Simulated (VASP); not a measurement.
# Mg7Te (P4/mmm) in VASP: a series of runs, part 2 of 2

VASP 6.6.1. Earlier steps stand in the parts before.

### 3 Single point, PBE

This run uses another cell than the first one, of 30.87 Å³/atom.

Input file INCAR:

```
ALGO     = Normal         # electronic algorithm
EDIFF    = 1E-6           # SCF threshold, eV
ENCUT    = 600            # plane-wave cutoff, eV
GGA      = PE             # functional
GGA_COMPAT= False        
ISIF     = 2              # what is computed and relaxed
ISMEAR   = 0              # smearing method
LASPH    = True           # aspherical terms in the spheres
LCHARG   = False          # write CHGCAR
LREAL    = False          # projectors in reciprocal space
LWAVE    = False          # write WAVECAR
NBANDS   = 20             # bands
NELM     = 120            # most SCF steps
PREC     = Accurate       # precision mode
SIGMA    = 0.2            # smearing width, eV
```

Input file KPOINTS:

```
k-points
0
Gamma
  3 3 4
```

Input file POSCAR:

```
Mg7Te
1.0
    6.8692203340      0.0000000000      0.0000000000
    0.0000000000      6.8692203340      0.0000000000
    0.0000000000      0.0000000000      5.2339259906
Mg Te
7 1
Direct
    0.5000000000      0.0000000000      0.5000000000
    0.0000000000      0.5000000000      0.5000000000
    0.7956439077      0.5000000000      0.0000000000
    0.2043560923      0.5000000000      0.0000000000
    0.5000000000      0.7956439077      0.0000000000
    0.5000000000      0.2043560923      0.0000000000
    0.0000000000      0.0000000000      0.5000000000
    0.5000000000      0.5000000000      0.5000000000
```

Potentials or basis: VASP PAW PBE potentials, release 64 (Mg, Te).

Started as:

```bash
$ cat potpaw_PBE.64/Mg/POTCAR potpaw_PBE.64/Te/POTCAR > POTCAR
$ mpirun -np 1 vasp_std > vasp.out
```

OUTCAR:

```text
EDIFF = 1E-6
   ENCUT = 600
   GGA = PE
   ISIF = 2
   ISMEAR = 0
   LASPH = True
   LREAL = False
   NELM = 120
   PREC = Accurate

 ion  position               nearest neighbor table
   1  0.500  0.000  0.500-   5 2.97   6 2.97   5 2.97   6 2.97   7 3.43   8 3.43   8 3.43   7 3.43

   2  0.000  0.500  0.500-   3 2.97   4 2.97   3 2.97   4 2.97   7 3.43   8 3.43   7 3.43   8 3.43

   3  0.796  0.500  0.000-   4 2.81   5 2.87   6 2.87   2 2.97   2 2.97   8 3.31   8 3.31
   4  0.204  0.500  0.000-   3 2.81   5 2.87   6 2.87   2 2.97   2 2.97   8 3.31   8 3.31
   5  0.500  0.796  0.000-   6 2.81   4 2.87   3 2.87   1 2.97   1 2.97   8 3.31   8 3.31
   6  0.500  0.204  0.000-   5 2.81   4 2.87   3 2.87   1 2.97   1 2.97   8 3.31   8 3.31
   7  0.000  0.000  0.500-   1 3.43   2 3.43   2 3.43   1 3.43
   8  0.500  0.500  0.500-   3 3.31   4 3.31   5 3.31   6 3.31   3 3.31   4 3.31   5 3.31   6 3.31
                             1 3.43   2 3.43   1 3.43   2 3.43

  LATTYP: Found a simple tetragonal cell.
 ALAT       =     6.8692203340
 C/A-ratio  =     0.7619388717

  Lattice vectors:

 A1 = (   6.8692203340,   0.0000000000,   0.0000000000)
 A2 = (   0.0000000000,   6.8692203340,   0.0000000000)
 A3 = (   0.0000000000,   0.0000000000,   5.2339259906)

Analysis of symmetry for initial positions (statically):
=====================================================================
 Subroutine PRICEL returns:
 Original cell was already a primitive cell.

 Routine SETGRP: Setting up the symmetry group for a
 simple tetragonal supercell.

 Subroutine GETGRP returns: Found 16 space group operations
 (whereof 16 operations were pure point group operations)
 out of a pool of 16 trial point group operations.

The static configuration has the point symmetry D_4h.

Analysis of symmetry for dynamics (positions and initial velocities):
[... 130 lines left out ...]
  Thomas-Fermi vector in A             =   1.794551
   LORBIT       =      0    0 simple, 1 ext, 2 COOP (PROOUT), +10 PAW based schemes
   GGA     = PE    functional components
   LHFCALC =     F    Hartree Fock is set to
   AEXX    =    0.0000 exact exchange contribution
   IVDW    =     0    specifies the selected vdW correction
   LEPSILON=     F    determine dielectric tensor
   LRPA    =     F    only Hartree local field effects (RPA)
 non-spin polarized calculation
 Gauss-broadening in eV      SIGMA  =   0.20
  energy-cutoff  :      600.00
  volume of cell :      246.97
 maximum number of plane-waves:      8269
 NGX is ok and might be reduce to    56

 number of electron      19.9999999 magnetization

 Free energy of the ion-electron system (eV)
  ---------------------------------------------------
  ext. energy  EPLUGINS =         0.00000000
  ---------------------------------------------------
  free energy    TOTEN  =       -11.09233682 eV

  energy without entropy =      -11.00923368  energy(sigma->0) =      -11.05078525

 E-fermi :   2.0051     XC(G=0):  -7.7093

 val. band max:        1.9029221421   @ k =   0.0000   0.0000   0.2500
 cond. band min:       2.1156311248   @ k =   0.3333   0.0000   0.5000
 fundamental gap:      0.2127089827
 Fermi energy:         2.0051313689

 k-point     1 :       0.0000    0.0000    0.0000
  band No.  band energies     occupation
      1      -9.4755      2.00000
      2      -2.9087      2.00000
      3      -2.0114      2.00000
      4      -2.0114      2.00000
      5      -1.5958      2.00000
      6      -1.4224      2.00000
[... 196 lines left out ...]
     19       5.1140      0.00000
     20       6.1461      0.00000

------------------------ aborting loop because EDIFF is reached ----------------------------------------

  FORCE on cell =-STRESS in cart. coord.  units (eV):
  Direction    XX          YY          ZZ          XY          YZ          ZX
  --------------------------------------------------------------------------------------
  -------------------------------------------------------------------------------------
  Total        0.7800515      0.7800515      0.0159648      0.0000000      0.0000000      0.0000000
  in kB        5.0604759      5.0604759      0.1035692      0.0000000      0.0000000      0.0000000
  external PRESSURE =       3.4081737 kB  Pullay stress =       0.0000000 kB

 VOLUME and BASIS-vectors are now :
 -----------------------------------------------------------------------------
  energy-cutoff  :      600.00
  volume of cell :      246.97
      direct lattice vectors                 reciprocal lattice vectors
     6.869220334  0.000000000  0.000000000     0.145576929  0.000000000  0.000000000
     0.000000000  6.869220334  0.000000000     0.000000000  0.145576929  0.000000000
     0.000000000  0.000000000  5.233925991     0.000000000  0.000000000  0.191061166

 POSITION                                       TOTAL-FORCE (eV/Angst)
 -----------------------------------------------------------------------------------
      3.43461      0.00000      2.61696         0.000000      0.000000      0.000000
      0.00000      3.43461      2.61696         0.000000      0.000000      0.000000
      5.46545      3.43461      0.00000        -0.002836      0.000000      0.000000
      1.40377      3.43461      0.00000         0.002836      0.000000     -0.000000
      3.43461      5.46545      0.00000         0.000000     -0.002836     -0.000000
      3.43461      1.40377      0.00000         0.000000      0.002836     -0.000000
      0.00000      0.00000      2.61696         0.000000      0.000000      0.000000
      3.43461      3.43461      2.61696         0.000000      0.000000      0.000000
 -----------------------------------------------------------------------------------
    total drift:                               -0.000000     -0.000000     -0.000000

  FREE ENERGIE OF THE ION-ELECTRON SYSTEM (eV)
  ---------------------------------------------------
  free  energy   TOTEN  =       -11.0923368196 eV

  energy  without entropy=      -11.0092336808  energy(sigma->0) =      -11.05078525
```

OSZICAR:

```text
N       E                     dE             d eps       ncg     rms          rms(c)
DAV:   1     0.439615150909E+02    0.43962E+02   -0.66207E+03   360   0.821E+02
DAV:   2    -0.640962447048E+01   -0.50371E+02   -0.47578E+02   400   0.981E+01
DAV:   3    -0.111812879418E+02   -0.47717E+01   -0.46105E+01   448   0.255E+01
DAV:   4    -0.113178455697E+02   -0.13656E+00   -0.13542E+00   460   0.475E+00
DAV:   5    -0.113201022743E+02   -0.22567E-02   -0.22565E-02   496   0.633E-01    0.720E+00
DAV:   6    -0.111236047568E+02    0.19650E+00   -0.24424E-01   416   0.194E+00    0.434E+00
DAV:   7    -0.110962316633E+02    0.27373E-01   -0.17415E-01   424   0.140E+00    0.628E-01
DAV:   8    -0.110927420028E+02    0.34897E-02   -0.16038E-02   412   0.565E-01    0.333E-01
DAV:   9    -0.110923901704E+02    0.35183E-03   -0.30444E-03   416   0.233E-01    0.869E-02
DAV:  10    -0.110923314704E+02    0.58700E-04   -0.24375E-04   428   0.742E-02    0.459E-02
DAV:  11    -0.110923361112E+02   -0.46407E-05   -0.34545E-05   424   0.249E-02    0.259E-02
DAV:  12    -0.110923368196E+02   -0.70845E-06   -0.41130E-06   420   0.908E-03
   1 F= -.11092337E+02 E0= -.11050785E+02  d E =-.831031E-01
```

stdout:

```text
POSCAR found type information on POSCAR MgTe
 POSCAR found :  2 types and       8 ions
 scaLAPACK will be used
 LDA part: xc-table for (Slater+PW92), standard interpolation
 POSCAR, INCAR and KPOINTS ok, starting setup
 FFT: planning ... GRIDC
 FFT: planning ... GRID_SOFT
 FFT: planning ... GRID
 WAVECAR not read
 entering main loop
```

It took 77 s on 1 thread of Intel Xeon 8481C, shared host; peak memory 0.36 GiB.

What came out:

| Quantity | Value |
| --- | --- |
| Free energy | -11.0923 eV |
| Pressure | 0.3 GPa |
| Band gap on the k mesh | zero (bands 10 and 11 overlap by 0.48 eV) |

Forces on the atoms (eV/Å):
```
Mg   0.000  0.000  0.000
Mg   0.000  0.000  0.000
Mg  -0.003  0.000  0.000
Mg   0.003  0.000  0.000
Mg   0.000 -0.003  0.000
Mg   0.000  0.003  0.000
Mg   0.000  0.000  0.000
Te   0.000  0.000  0.000
```

Stress tensor (GPa, compression positive):
```
0.51 0.00 0.00
0.00 0.51 0.00
0.00 0.00 0.01
```

Caveat: semilocal functionals underestimate gaps, and a narrow one can read as zero; spin-orbit coupling is left out, which moves the levels of the heavy elements.

The gap in the log of VASP goes by the Fermi energy; the results here count the filled bands.